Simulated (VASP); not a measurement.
# ZrSe2 in VASP: notebook

Runs on ZrSe2. Level: PBE+D3(BJ). Tasks: single point.

Everything below comes from runs of VASP 6.6.1. Logs are shortened: lines on timing, memory, paths and dates and some standing lists are left out, and cuts for length are marked.

## (1) The cell of the first run

The cell holds a slab with vacuum, 3 atoms: a = 3.629 Å, b = 3.629 Å, c = 32.000 Å, α = 90.00°, β = 90.00°, γ = 120.00°.

## (2) Single point, PBE+D3(BJ)

INCAR reads:

```
PREC = Accurate
ENCUT = 400
EDIFF = 1E-6
ISMEAR = 0
SIGMA = 0.02
LREAL = False
LASPH = True
NELM = 120
ALGO = Normal
ISIF = 2
LWAVE = False
LCHARG = True
LDIPOL = True
IDIPOL = 3
DIPOL = 0.5 0.5 0.500
GGA = PE
IVDW = 12
LELF = True
LVHAR = True
LVACPOTAV = True
NBANDS = 19
GGA_COMPAT = False
NELMDL = -8
```

KPOINTS reads:

```
regular mesh
0
Gamma
  12 12 1
```

POSCAR reads:

```
ZrSe2
1.0
    3.6290000000      0.0000000000      0.0000000000
   -1.8145000000      3.1428061903      0.0000000000
    0.0000000000      0.0000000000     32.0000000000
Zr Se
1 2
Direct
    0.0000000000      0.0000000000      0.5000000000
    0.3333333333      0.6666666667      0.5530468750
    0.6666666667      0.3333333333      0.4469531250
```

Potentials or basis: VASP PAW PBE potentials, release 64 (Zr_sv, Se).

On the command line:

```bash
$ cat potpaw_PBE.64/Zr_sv/POTCAR potpaw_PBE.64/Se/POTCAR > POTCAR
$ mpirun -np 1 vasp_std > vasp.out
```

OUTCAR:

```text
PREC = Accurate
   ENCUT = 400
   EDIFF = 1E-6
   ISMEAR = 0
   LREAL = False
   LASPH = True
   NELM = 120
   ISIF = 2
   GGA = PE
   IVDW = 12
   NELMDL = -8
 IVDW          = 12

 ion  position               nearest neighbor table
   1  0.000  0.000  0.500-   2 2.70   3 2.70   2 2.70   3 2.70   3 2.70   2 2.70
   2  0.333  0.667  0.553-   1 2.70   1 2.70   1 2.70
   3  0.667  0.333  0.447-   1 2.70   1 2.70   1 2.70

  LATTYP: Found a hexagonal cell.
 ALAT       =     3.6290000000
 C/A-ratio  =     8.8178561587

  Lattice vectors:

 A1 = (   3.6290000000,   0.0000000000,   0.0000000000)
 A2 = (  -1.8145000000,   3.1428061903,   0.0000000000)
 A3 = (   0.0000000000,   0.0000000000,  32.0000000000)

Analysis of symmetry for initial positions (statically):
=====================================================================
 Subroutine PRICEL returns:
 Original cell was already a primitive cell.

 Routine SETGRP: Setting up the symmetry group for a
 hexagonal supercell.

 Subroutine GETGRP returns: Found 12 space group operations
 (whereof 12 operations were pure point group operations)
 out of a pool of 24 trial point group operations.

The static configuration has the point symmetry D_3d.

Analysis of symmetry for dynamics (positions and initial velocities):
=====================================================================
 Subroutine PRICEL returns:
 Original cell was already a primitive cell.

 Routine SETGRP: Setting up the symmetry group for a
 hexagonal supercell.

 Subroutine GETGRP returns: Found 12 space group operations
 (whereof 12 operations were pure point group operations)
 out of a pool of 24 trial point group operations.

The dynamic configuration has the point symmetry D_3d.

 Subroutine INISYM returns: Found 12 space group operations
 (whereof 12 operations are pure point group operations),
 and found     1 'primitive' translations

----------------------------------------------------------------------------------------

                                     Primitive cell

  volume of cell :     364.9678

  direct lattice vectors                    reciprocal lattice vectors
     3.629000000  0.000000000  0.000000000     0.275558005  0.159093488  0.000000000
    -1.814500000  3.142806190  0.000000000     0.000000000  0.318186977  0.000000000
     0.000000000  0.000000000 32.000000000     0.000000000  0.000000000  0.031250000

  length of vectors
     3.629000000  3.629000000 32.000000000     0.318186977  0.318186977  0.031250000

  position of ions in fractional coordinates (direct lattice)
     0.000000000  0.000000000  0.500000000
     0.333333333  0.666666667  0.553046875
[... 80 lines left out ...]
   ISYM   =      2    0-nonsym 1-usesym 2-fastsym
   POTIM  = 0.5000    time-step for ionic-motion
   TEBEG  =    0.0;   TEEND  =   0.0 temperature during run
   PSTRESS=    0.0 pullay stress
   NELECT =      24.0000    total number of electrons
   NUPDOWN=      -1.0000    fix difference up-down
   EMIN   =  10.00;   EMAX   =-10.00  energy-range for DOS
   EFERMI =   0.00;   METHOD = LEGACY
   ISMEAR =     0;   SIGMA  =   0.02  broadening in eV -4-tet -1-fermi 0-gaus
   EFERMI_NEDOS =   21; number of points for ismear=-14 and -15
   IALGO  =     38    algorithm
   IMIX   =      4    mixing-type and parameters
     AMIX     =   0.40;   BMIX     =  1.00
     AMIX_MAG =   1.60;   BMIX_MAG =  1.00
  volume/ion in A,a.u.               =     121.66       820.97
  Fermi-wavevector in a.u.,A,eV,Ry     =   0.660785  1.248703  5.940811  0.436637
  Thomas-Fermi vector in A             =   1.733341
   LORBIT       =      0    0 simple, 1 ext, 2 COOP (PROOUT), +10 PAW based schemes
   GGA     = PE    functional components
   LHFCALC =     F    Hartree Fock is set to
   AEXX    =    0.0000 exact exchange contribution
   IVDW    =    12    specifies the selected vdW correction
   LEPSILON=     F    determine dielectric tensor
   LRPA    =     F    only Hartree local field effects (RPA)
 non-spin polarized calculation
 Gauss-broadening in eV      SIGMA  =   0.02
  energy-cutoff  :      400.00
  volume of cell :      364.97
 maximum number of plane-waves:      6677
 NGX is ok and might be reduce to    24
   NGX = 11   NGY = 11   NGZ =105

 dipolmoment           0.000000      0.000000      0.000000 electrons x Angstroem

 number of electron      24.0000001 magnetization

 dipolmoment           0.000000      0.000000     -0.000000 electrons x Angstroem

 Free energy of the ion-electron system (eV)
  ---------------------------------------------------
  ext. energy  EPLUGINS =         0.00000000
  ---------------------------------------------------
  free energy    TOTEN  =       -19.44847812 eV

  energy without entropy =      -19.44826384  energy(sigma->0) =      -19.44837098

 E-fermi :  -3.2635     XC(G=0):  -2.3006

 val. band max:       -3.2696090131   @ k =   0.5000   0.0000   0.0000
 cond. band min:      -3.2001384299   @ k =   0.4167   0.0000   0.0000
 fundamental gap:      0.0694705832
 Fermi energy:        -3.2635178974

 k-point     1 :       0.0000    0.0000    0.0000
  band No.  band energies     occupation
      1     -52.6392      2.00000
      2     -30.6937      2.00000
      3     -30.5592      2.00000
      4     -30.5592      2.00000
      5     -16.4995      2.00000
      6     -15.7134      2.00000
[... 395 lines left out ...]
      6     -15.2758      2.00000
[... 11 lines left out ...]
     18       3.6305      0.00000
     19       4.6461      0.00000

------------------------ aborting loop because EDIFF is reached ----------------------------------------

 Edisp (eV)   -0.86023

 E8    (eV) :    -0.4123

  FORCE on cell =-STRESS in cart. coord.  units (eV):
  Direction    XX          YY          ZZ          XY          YZ          ZX
  --------------------------------------------------------------------------------------
  -------------------------------------------------------------------------------------
  Total       1.28652     1.28652    -1.66144     0.00000    -0.00000     0.00000
  in kB       5.64772     5.64772    -7.29357     0.00000    -0.00000     0.00000
  external pressure =        1.33 kB  Pullay stress =        0.00 kB

 VOLUME and BASIS-vectors are now :
 -----------------------------------------------------------------------------
  energy-cutoff  :      400.00
  volume of cell :      364.97
      direct lattice vectors                 reciprocal lattice vectors
     3.629000000  0.000000000  0.000000000     0.275558005  0.159093488  0.000000000
    -1.814500000  3.142806190  0.000000000     0.000000000  0.318186977  0.000000000
     0.000000000  0.000000000 32.000000000     0.000000000  0.000000000  0.031250000

 POSITION                                       TOTAL-FORCE (eV/Angst)
 -----------------------------------------------------------------------------------
      0.00000      0.00000     16.00000        -0.000000      0.000000      0.000000
     -0.00000      2.09520     17.69750        -0.000000     -0.000000     -0.476256
      1.81450      1.04760     14.30250         0.000000      0.000000      0.476256
 -----------------------------------------------------------------------------------
    total drift:                               -0.000000     -0.000000      0.000000

  FREE ENERGIE OF THE ION-ELECTRON SYSTEM (eV)
  ---------------------------------------------------
  free  energy   TOTEN  =       -20.3087097272 eV

  energy  without entropy=      -20.3084954516  energy(sigma->0) =      -20.30860259

 vacuum level on the upper side and lower side of the slab         2.037         2.037
```

OSZICAR:

```text
N       E                     dE             d eps       ncg     rms          rms(c)
DAV:   1     0.135507298652E+03    0.13551E+03   -0.90128E+03   962   0.736E+02
DAV:   2    -0.428989726572E+01   -0.13980E+03   -0.13543E+03   992   0.185E+02
DAV:   3    -0.206245399172E+02   -0.16335E+02   -0.16244E+02  1358   0.545E+01
DAV:   4    -0.209046365777E+02   -0.28010E+00   -0.27922E+00  1012   0.764E+00
[... 16 lines left out ...]
DAV:  21    -0.194484580206E+02   -0.39400E-04   -0.17062E-06   812   0.428E-03    0.589E-04
DAV:  22    -0.194484702690E+02   -0.12248E-04   -0.38658E-07   740   0.195E-03    0.250E-04
DAV:  23    -0.194484750491E+02   -0.47801E-05   -0.13448E-07   712   0.108E-03    0.219E-04
DAV:  24    -0.194484774831E+02   -0.24340E-05   -0.60437E-08   732   0.664E-04    0.120E-04
DAV:  25    -0.194484781199E+02   -0.63681E-06   -0.10412E-08   645   0.315E-04
   1 F= -.20308710E+02 E0= -.20308603E+02  d E =-.214276E-03
```

stdout:

```text
POSCAR found type information on POSCAR ZrSe
 POSCAR found :  2 types and       3 ions
 scaLAPACK will be used
 LDA part: xc-table for (Slater+PW92), standard interpolation
 POSCAR, INCAR and KPOINTS ok, starting setup
 FFT: planning ... GRIDC
 FFT: planning ... GRID_SOFT
 FFT: planning ... GRID
 WAVECAR not read
 entering main loop
 -----------------------------------------------------------------------------
|                                                                             |
|           W    W    AA    RRRRR   N    N  II  N    N   GGGG   !!!           |
|           W    W   A  A   R    R  NN   N  II  NN   N  G    G  !!!           |
|           W    W  A    A  R    R  N N  N  II  N N  N  G       !!!           |
|           W WW W  AAAAAA  RRRRR   N  N N  II  N  N N  G  GGG   !            |
|           WW  WW  A    A  R   R   N   NN  II  N   NN  G    G                |
|           W    W  A    A  R    R  N    N  II  N    N   GGGG   !!!           |
|                                                                             |
|     Did not find any points to average over, which means that no vacuum     |
|     field-free region was found. Please increase the size of  your cell     |
|     in the dimension of the dipole correction to obtain accurate            |
|     workfunction values.                                                    |
|                                                                             |
 -----------------------------------------------------------------------------
```

It took 3.1 min on 1 thread of Intel Xeon (Emerald Rapids), shared host; peak memory 0.38 GiB.

Results:

| Property | Result |
| --- | --- |
| Free energy | -20.3087 eV |
| Largest force | 0.476 eV/Å |
| Band gap on the k mesh | zero (bands 12 and 13 overlap by 0.21 eV) |
| Dispersion energy per atom | -0.287 eV |

Forces in eV/Å, atoms in the order of the input:
```
Zr   0.000  0.000  0.000
Se   0.000  0.000 -0.476
Se   0.000  0.000  0.476
```

## (3) Single point, PBE+D3(BJ)

This run uses another cell than the first one.

INCAR reads:

```
SYSTEM = ZrSe2
PREC = Accurate
ENCUT = 400
EDIFF = 1E-6
ISMEAR = 0
SIGMA = 0.02
LREAL = .FALSE.
LASPH = .TRUE.
NELM = 120
ALGO = Normal
ISIF = 2
LWAVE = .FALSE.
LCHARG = .FALSE.
LDIPOL = .TRUE.
IDIPOL = 3
DIPOL = 0.5 0.5 0.500
GGA = PE
IVDW = 12
NBANDS = 19
GGA_COMPAT = .FALSE.
NELMDL = -8
```

KPOINTS reads:

```
Automatic mesh
0
G
  12 12 1
  0 0 0
```

POSCAR reads:

```
ZrSe2
1.0
    3.5670000000      0.0000000000      0.0000000000
   -1.7835000000      3.0891126153      0.0000000000
    0.0000000000      0.0000000000     32.0000000000
Zr Se
1 2
Direct
    0.0000000000      0.0000000000      0.5000000000
    0.3333333333      0.6666666667      0.5530468750
    0.6666666667      0.3333333333      0.4469531250
```

Potentials or basis: VASP PAW PBE potentials, release 64 (Zr_sv, Se).

On the command line:

```bash
$ cat potpaw_PBE.64/Zr_sv/POTCAR potpaw_PBE.64/Se/POTCAR > POTCAR
$ mpirun -np 1 vasp_std > vasp.out
```

Run time: 2.6 min. Hardware: 1 thread of Intel Xeon 8481C, shared host; peak memory 0.38 GiB.

It converged, with:

```
Free energy                : -20.2367 eV
Largest force              : 0.138 eV/Å
Band gap on the k mesh     : zero (bands 12 and 13 overlap by 0.39 eV)
Dispersion energy per atom : -0.297 eV
```

Forces on the atoms (eV/Å):
```
Zr   0.000  0.000  0.000
Se   0.000  0.000 -0.138
Se   0.000  0.000  0.138
```

Levels at points of the mesh, in eV from the Fermi level:
```csv
k point,band 9,band 10,band 11,band 12,band 13,band 14,band 15,band 16
"(0.00, 0.00, 0.00)",-2.12,-1.75,0.32,0.32,1.13,1.28,1.28,4.43
"(0.50, 0.00, 0.00)",-3.08,-2.37,-1.80,-0.82,-0.07,3.24,3.68,4.84
```

The gap in the log of VASP goes by the Fermi energy; the results here count the filled bands.